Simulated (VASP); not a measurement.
Here is a VASP 6.6.1 calculation.

File INCAR:

```
SYSTEM = Be12Br
  PREC = Accurate
  ENCUT = 520
  EDIFF = 1E-6
  ISMEAR = 0
  SIGMA = 0.1
  LREAL = .False.
  LASPH = .True.
  NELM = 100
  ALGO = Normal
  ISIF = 2
  LWAVE = .False.
  LCHARG = .False.
  GGA = PE
  IBRION = 2
  NSW = 80
  EDIFFG = -0.03
```

The input KPOINTS:

```
regular mesh
0
Gamma
  4 4 1
  0 0 0
```

Contents of POSCAR:

```
Be12Br
1.0
    4.5800000000      0.0000000000      0.0000000000
    2.2900000000      3.9663960000      0.0000000000
    0.0000000000      0.0000000000     14.5884300000
Be Br
12 1
Selective dynamics
Direct
    0.0000000000      0.0000000000      0.0685475000  F F F
    0.5000000000      0.0000000000      0.0685475000  F F F
    0.0000000000      0.5000000000      0.0685475000  F F F
    0.5000000000      0.5000000000      0.0685475000  F F F
   -0.1666667000      0.3333333000      0.1915364000  T T T
    0.3333333000      0.3333333000      0.1915364000  T T T
   -0.1666667000      0.8333333000      0.1915364000  T T T
    0.3333333000      0.8333333000      0.1915364000  T T T
    0.0000000000      0.0000000000      0.3145253000  T T T
    0.5000000000      0.0000000000      0.3145253000  T T T
    0.0000000000      0.5000000000      0.3145253000  T T T
    0.5000000000      0.5000000000      0.3145253000  T T T
    0.1434023000      0.1707811000      0.4392817000  T T T
```

Potentials or basis: VASP PAW PBE potentials, release 64 (Be, Br).

Launch:

```console
$ cat potpaw_PBE.64/Be/POTCAR potpaw_PBE.64/Br/POTCAR > POTCAR
$ mpirun -np 1 vasp_std > vasp.out
```

Task: Estimate the energy gained by relaxing.

Result: 19.3 meV/atom.

Task: What does it give for the band gap on the k mesh?

Result: Zero (an odd number of electrons rules out a gap without spin polarisation).

Step by step:
| step | energy change (eV) | largest force on free atoms (eV/Å) | pressure (GPa) |
| --- | --- | --- | --- |
| 1 | 0.0000 | 1.3941 | -1.44 |
| 2 | -0.1490 | 0.8413 | -1.71 |
| 3 | -0.1989 | 0.4427 | -1.86 |
| 4 | -0.2290 | 0.2522 | -1.89 |
| 5 | -0.2396 | 0.1841 | -1.90 |
| 6 | -0.2458 | 0.1387 | -1.92 |
| 7 | -0.2472 | 0.1038 | -1.93 |
| 8 | -0.2490 | 0.0601 | -1.93 |
| 9 | -0.2493 | 0.0516 | -1.93 |
| 10 | -0.2499 | 0.0411 | -1.94 |
| 11 | -0.2501 | 0.0334 | -1.94 |
| 12 | -0.2504 | 0.0196 | -1.96 |

Caveat: the k points lie up to 0.40 Å⁻¹ apart, too coarse for converged energies and pressures of a metal; there is no dipole correction, which matters where the two faces differ.

Time and hardware: the PBE relaxation behind this (13 atoms in its input) took 12 min of wall time on one MPI rank of Intel Xeon (Emerald Rapids). The host was shared with other jobs.
